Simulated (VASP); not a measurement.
# BaO (Fm-3m) in VASP: notebook

BaO is run at these levels: PBE; tasks: single point.

Everything below comes from runs of VASP 6.6.1. Logs are shortened: lines on timing, memory, paths and dates and some standing lists are left out, and cuts for length are marked.

## 1. The cell of the first run

Symmetry: Fm-3m, No. 225, cubic system. Conventional cell: a = 4.993 Å, b = 4.993 Å, c = 4.993 Å, α = 90.00°, β = 90.00°, γ = 90.00°. Ba (site symmetry m-3m) has 6 O at 2.50 Å within 3.3 Å. Within 3.3 Å of O (site symmetry m-3m) lie 6 Ba at 2.50 Å.

## 2. Single point, PBE

Contents of INCAR:

```
SYSTEM = BaO
PREC     = Accurate       ! precision mode
ENCUT    = 600            ! plane-wave cutoff, eV
EDIFF    = 1E-6           ! SCF threshold, eV
ISMEAR   = 0              ! smearing method
SIGMA    = 0.01           ! smearing width, eV
LREAL    = .FALSE.        ! projectors in reciprocal space
LASPH    = .TRUE.         ! aspherical terms in the spheres
NELM     = 120            ! most SCF steps
ALGO     = Normal         ! electronic algorithm
ISIF     = 2              ! what is computed and relaxed
LWAVE    = .FALSE.        ! write WAVECAR
LCHARG   = .FALSE.        ! write CHGCAR
GGA      = PE             ! functional
NBANDS   = 15             ! bands
GGA_COMPAT= .FALSE.
```

Contents of KPOINTS:

```
Automatic mesh
0
G
  3 3 3
  0 0 0
```

Contents of POSCAR:

```
BaO
1.0
    0.0000000000      2.4963772400      2.4963772400
    2.4963772400      0.0000000000      2.4963772400
    2.4963772400      2.4963772400      0.0000000000
Ba O
1 1
Direct
    0.0000000000      0.0000000000      0.0000000000
    0.5000000000      0.5000000000      0.5000000000
```

Potentials or basis: VASP PAW PBE potentials, release 64 (Ba_sv, O).

Launch:

```sh
cat potpaw_PBE.64/Ba_sv/POTCAR potpaw_PBE.64/O/POTCAR > POTCAR
mpirun -np 1 vasp_std > vasp.out
```

OUTCAR:

```text
SYSTEM = BaO
   PREC = Accurate
   ENCUT = 600
   EDIFF = 1E-6
   ISMEAR = 0
   LREAL = .FALSE.
   LASPH = .TRUE.
   NELM = 120
   ISIF = 2
   GGA = PE

 ion  position               nearest neighbor table
   1  0.000  0.000  0.000-   2 2.50   2 2.50   2 2.50   2 2.50   2 2.50   2 2.50
   2  0.500  0.500  0.500-   1 2.50   1 2.50   1 2.50   1 2.50   1 2.50   1 2.50

  LATTYP: Found a face centered cubic cell.
 ALAT       =     4.9927544800

  Lattice vectors:

 A1 = (   0.0000000000,   2.4963772400,   2.4963772400)
 A2 = (   2.4963772400,   0.0000000000,   2.4963772400)
 A3 = (   2.4963772400,   2.4963772400,   0.0000000000)

Analysis of symmetry for initial positions (statically):
=====================================================================
 Subroutine PRICEL returns:
 Original cell was already a primitive cell.

 Routine SETGRP: Setting up the symmetry group for a
 face centered cubic supercell.

 Subroutine GETGRP returns: Found 48 space group operations
 (whereof 48 operations were pure point group operations)
 out of a pool of 48 trial point group operations.

The static configuration has the point symmetry O_h .

Analysis of symmetry for dynamics (positions and initial velocities):
=====================================================================
 Subroutine PRICEL returns:
 Original cell was already a primitive cell.

 Routine SETGRP: Setting up the symmetry group for a
 face centered cubic supercell.

 Subroutine GETGRP returns: Found 48 space group operations
 (whereof 48 operations were pure point group operations)
 out of a pool of 48 trial point group operations.

The dynamic configuration has the point symmetry O_h .

 Subroutine INISYM returns: Found 48 space group operations
 (whereof 48 operations are pure point group operations),
 and found     1 'primitive' translations

----------------------------------------------------------------------------------------

                                     Primitive cell

  volume of cell :      31.1143

  direct lattice vectors                    reciprocal lattice vectors
     0.000000000  2.496377240  2.496377240    -0.200290241  0.200290241  0.200290241
     2.496377240  0.000000000  2.496377240     0.200290241 -0.200290241  0.200290241
     2.496377240  2.496377240  0.000000000     0.200290241  0.200290241 -0.200290241

  length of vectors
     3.530410550  3.530410550  3.530410550     0.346912874  0.346912874  0.346912874

  position of ions in fractional coordinates (direct lattice)
     0.000000000  0.000000000  0.000000000
     0.500000000  0.500000000  0.500000000

  ion indices of the primitive-cell ions
   primitive index   ion index
                 1           1
                 2           2

----------------------------------------------------------------------------------------

 KPOINTS: Automatic mesh

Automatic generation of k-mesh.
 Grid dimensions read from file:
 generate k-points for:    3    3    3

 Generating k-lattice:

  Cartesian coordinates                     Fractional coordinates (reciprocal lattice)
    -0.066763414  0.066763414  0.066763414     0.333333333  0.000000000  0.000000000
     0.066763414 -0.066763414  0.066763414     0.000000000  0.333333333  0.000000000
     0.066763414  0.066763414 -0.066763414     0.000000000  0.000000000  0.333333333

  Length of vectors
     0.115637625  0.115637625  0.115637625

  Shift w.r.t. Gamma in fractional coordinates (k-lattice)
     0.000000000  0.000000000  0.000000000

 Subroutine IBZKPT returns following result:
 ===========================================

 Found      4 irreducible k-points:

 Following reciprocal coordinates:
            Coordinates               Weight
  0.000000  0.000000  0.000000      1.000000
  0.333333  0.000000  0.000000      8.000000
  0.333333  0.333333  0.000000      6.000000
 -0.333333  0.333333  0.000000     12.000000
   k-points           NKPTS =      4   k-points in BZ     NKDIM =      4   number of bands    NBANDS=     15
   number of dos      NEDOS =    301   number of ions     NIONS =      2
   total plane-waves  NPLWV =  21952
   dimension x,y,z NGX =    28 NGY =   28 NGZ =   28
   dimension x,y,z NGXF=    56 NGYF=   56 NGZF=   56
   ions per type =               1   1
   NGX,Y,Z   is equivalent  to a cutoff of  13.19, 13.19, 13.19 a.u.
   NGXF,Y,Z  is equivalent  to a cutoff of  26.37, 26.37, 26.37 a.u.
 SYSTEM =  BaO
   PREC   = accura    normal or accurate (medium, high low for compatibility)
   ISTART =      0    job   : 0-new  1-cont  2-samecut
   ICHARG =      2    charge: 1-file 2-atom 10-const
   ISPIN  =      1    spin polarized calculation?
   LNONCOLLINEAR =      F non collinear calculations
   LSORBIT =      F    spin-orbit coupling
   LASPH  =      T    aspherical Exc in radial PAW
   ENCUT  =  600.0 eV  44.10 Ry    6.64 a.u.   7.05  7.05  7.05*2*pi/ulx,y,z
   NELM   =    120;   NELMIN=  2; NELMDL= -5     # of ELM steps
   EDIFF  = 0.1E-05   stopping-criterion for ELM
   LREAL  =      F    real-space projection
   EDIFFG = 0.1E-04   stopping-criterion for IOM
   NSW    =      0    number of steps for IOM
   IBRION =     -1    ionic relax: 0-MD 1-quasi-New 2-CG
   NFREE  =      0    steps in history (QN), initial steepest desc. (CG)
   ISIF   =      2    stress and relaxation
   ISYM   =      2    0-nonsym 1-usesym 2-fastsym
   POTIM  = 0.5000    time-step for ionic-motion
   TEBEG  =    0.0;   TEEND  =   0.0 temperature during run
   PSTRESS=    0.0 pullay stress
   NELECT =      16.0000    total number of electrons
   NUPDOWN=      -1.0000    fix difference up-down
   EMIN   =  10.00;   EMAX   =-10.00  energy-range for DOS
   EFERMI =   0.00;   METHOD = LEGACY
   ISMEAR =     0;   SIGMA  =   0.01  broadening in eV -4-tet -1-fermi 0-gaus
   EFERMI_NEDOS =   21; number of points for ismear=-14 and -15
   IALGO  =     38    algorithm
   IMIX   =      4    mixing-type and parameters
     AMIX     =   0.40;   BMIX     =  1.00
     AMIX_MAG =   1.60;   BMIX_MAG =  1.00
  volume/ion in A,a.u.               =      15.56       104.98
  Fermi-wavevector in a.u.,A,eV,Ry     =   1.311579  2.478526 23.405296  1.720241
  Thomas-Fermi vector in A             =   2.442031
   LORBIT       =      0    0 simple, 1 ext, 2 COOP (PROOUT), +10 PAW based schemes
   GGA     = PE    functional components
   LHFCALC =     F    Hartree Fock is set to
   AEXX    =    0.0000 exact exchange contribution
   IVDW    =     0    specifies the selected vdW correction
   LEPSILON=     F    determine dielectric tensor
   LRPA    =     F    only Hartree local field effects (RPA)
 non-spin polarized calculation
 Gauss-broadening in eV      SIGMA  =   0.01
  energy-cutoff  :      600.00
  volume of cell :       31.11
 maximum number of plane-waves:      1044
   NGX = 15   NGY = 15   NGZ = 15

 number of electron      16.0000002 magnetization

 Free energy of the ion-electron system (eV)
  ---------------------------------------------------
  ext. energy  EPLUGINS =         0.00000000
  ---------------------------------------------------
  free energy    TOTEN  =       -10.17267788 eV

  energy without entropy =      -10.17267788  energy(sigma->0) =      -10.17267788

 E-fermi :   4.4490     XC(G=0): -11.1414

 val. band max:        4.2911828839   @ k =  -0.3333   0.3333   0.0000
 cond. band min:       5.6225247259   @ k =   0.3333   0.3333   0.0000
 fundamental gap:      1.3313418419
 Fermi energy:         4.4490354835

 k-point     1 :       0.0000    0.0000    0.0000
  band No.  band energies     occupation
      1     -22.1060      2.00000
      2     -11.3194      2.00000
      3      -5.5567      2.00000
      4      -5.5567      2.00000
      5      -5.5567      2.00000
      6       3.3282      2.00000
      7       3.3282      2.00000
      8       3.3282      2.00000
      9       8.7189      0.00000
     10       8.7189      0.00000
     11       8.7189      0.00000
     12       9.7113      0.00000
     13      11.9043      0.00000
     14      11.9043      0.00000
     15      14.4050      0.00000

 k-point     2 :       0.3333    0.0000    0.0000
  band No.  band energies     occupation
      1     -21.4513      2.00000
      2     -12.8930      2.00000
      3      -5.7134      2.00000
      4      -5.6857      2.00000
      5      -5.6857      2.00000
      6       1.6120      2.00000
      7       1.7379      2.00000
      8       1.7379      2.00000
      9       9.0145      0.00000
     10      11.2600      0.00000
     11      11.2600      0.00000
     12      13.5788      0.00000
     13      15.4445      0.00000
     14      15.4445      0.00000
     15      20.6120      0.00000

 k-point     3 :       0.3333    0.3333    0.0000
  band No.  band energies     occupation
      1     -21.2758      2.00000
      2     -12.3549      2.00000
      3      -7.2941      2.00000
      4      -6.6322      2.00000
      5      -6.6322      2.00000
      6       3.0473      2.00000
      7       3.7919      2.00000
      8       3.7919      2.00000
      9       5.6225      0.00000
     10      12.0232      0.00000
     11      13.7959      0.00000
     12      13.9113      0.00000
     13      13.9113      0.00000
     14      15.6136      0.00000
     15      22.7063      0.00000

 k-point     4 :      -0.3333    0.3333    0.0000
  band No.  band energies     occupation
      1     -21.0039      2.00000
      2     -12.9113      2.00000
      3      -8.0873      2.00000
      4      -6.2982      2.00000
      5      -6.2899      2.00000
      6       2.3064      2.00000
      7       2.3539      2.00000
      8       4.2912      2.00000
      9       8.4952      0.00000
     10      10.7211      0.00000
     11      13.2836      0.00000
     12      13.6403      0.00000
     13      16.3626      0.00000
     14      18.4086      0.00000
     15      21.9675      0.00000

------------------------ aborting loop because EDIFF is reached ----------------------------------------

  FORCE on cell =-STRESS in cart. coord.  units (eV):
  Direction    XX          YY          ZZ          XY          YZ          ZX
  --------------------------------------------------------------------------------------
  -------------------------------------------------------------------------------------
  Total       10.5907530     10.5907530     10.5907530     -0.0000000     -0.0000000      0.0000000
  in kB      545.3518417    545.3518417    545.3518417     -0.0000000     -0.0000000      0.0000000
  external PRESSURE =     545.3518417 kB  Pullay stress =       0.0000000 kB

 VOLUME and BASIS-vectors are now :
 -----------------------------------------------------------------------------
  energy-cutoff  :      600.00
  volume of cell :       31.11
      direct lattice vectors                 reciprocal lattice vectors
     0.000000000  2.496377240  2.496377240    -0.200290241  0.200290241  0.200290241
     2.496377240  0.000000000  2.496377240     0.200290241 -0.200290241  0.200290241
     2.496377240  2.496377240  0.000000000     0.200290241  0.200290241 -0.200290241

 POSITION                                       TOTAL-FORCE (eV/Angst)
 -----------------------------------------------------------------------------------
      0.00000      0.00000      0.00000         0.000000      0.000000      0.000000
      2.49638      2.49638      2.49638        -0.000000     -0.000000      0.000000
 -----------------------------------------------------------------------------------
    total drift:                                0.000000      0.000000      0.000000

  FREE ENERGIE OF THE ION-ELECTRON SYSTEM (eV)
  ---------------------------------------------------
  free  energy   TOTEN  =       -10.1726778846 eV

  energy  without entropy=      -10.1726778846  energy(sigma->0) =      -10.17267788
```

It took 18 s on 1 thread of Intel Xeon 8259CL, shared host; peak memory 0.15 GiB.

Results:

* Free energy: -10.1727 eV
* Pressure: 54.5 GPa
* Band gap on the k mesh: 1.33 eV, indirect (least direct gap 1.83 eV)

Caveat: the k points lie up to 0.73 Å⁻¹ apart; spin-orbit coupling is left out, which moves the levels of the heavy elements. A k mesh can miss the band edges.

[end of part 1 of 2]
